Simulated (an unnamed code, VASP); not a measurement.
## GaN: VASP beside the unnamed code

File INCAR:

```
  PREC = Accurate
  ENCUT = 600
  EDIFF = 1E-6
  ISMEAR = 0
  SIGMA = 0.01
  LREAL = False
  LASPH = True
  NELM = 120
  ALGO = Normal
  ISIF = 2
  LWAVE = False
  LCHARG = False
  GGA = PE
  NBANDS = 26
  GGA_COMPAT = False
```

Contents of KPOINTS:

```
regular mesh
0
Gamma
  8 8 5
```

POSCAR

```
GaN
1.0
    3.2183809660      0.0000000000      0.0000000000
   -1.6091904830      2.7871996756      0.0000000000
    0.0000000000      0.0000000000      5.2429781374
Ga N
2 2
Direct
    0.3333333333      0.6666666667      0.0001292838
    0.6666666667      0.3333333333      0.5001292838
    0.3333333333      0.6666666667      0.3768707162
    0.6666666667      0.3333333333      0.8768707162
```

Input for the unnamed code:

```yaml
crystal:
  lattice:
    - [3.218380966, 0.0, 0.0]
    - [-1.609190483, 2.7871996756, 0.0]
    - [0.0, 0.0, 5.2429781374]
  atoms:
    - { symbol: Ga, position: [0.3333333333, 0.6666666667, 0.0001292838] }
    - { symbol: Ga, position: [0.6666666667, 0.3333333333, 0.5001292838] }
    - { symbol: "N", position: [0.3333333333, 0.6666666667, 0.3768707162] }
    - { symbol: "N", position: [0.6666666667, 0.3333333333, 0.8768707162] }
scf:
  occupations: { method: fixed }
output:
  eigenvalues: true
  polarization: { axes: [b3], string_points: 12 }
hamiltonian:
  xc: pbe
kpoints:
  mp_grid: { grid: [8, 8, 5] }
```

Alike in both runs: task single point; functional PBE; k mesh 8 × 8 × 5; no spin polarisation.

```csv
,VASP,unnamed code
version,VASP 6.6.1,unnamed code
potentials or method,"VASP PAW PBE potentials, release 64 (Ga_d, N)","scalar-relativistic, plane waves, PAW"
plane-wave cutoff (eV),600,420
occupations,"gaussian, width 0.01 eV",fixed
valence electrons in the cell,36,36
```

|  | VASP | unnamed code | unnamed code less VASP |
| --- | --- | --- | --- |
| gap on the k mesh at the Fermi level (eV) | 1.72 | 1.71 | -0.005 |
| least direct gap on the mesh (eV) | 1.72 | 1.71 | -0.005 |

How long it took:

|  | VASP | unnamed code |
| --- | --- | --- |
| wall time | not given | 12 s |
| run on | 1 core | 1 thread |
| processor | Intel Xeon 8259CL | Intel Xeon at 2.3 GHz |
| launch command | `mpirun -np 1 vasp_std > vasp.out` | `dft run input.yaml --threads 1 --pin off --max-ram 4096MiB --backend cpu --events-out ev --progress --plain --runs-dir out` |

Each run was timed once on a host shared with other jobs, which can slow it. A run may also have computed things that aren't shown. The unnamed code was a development build.
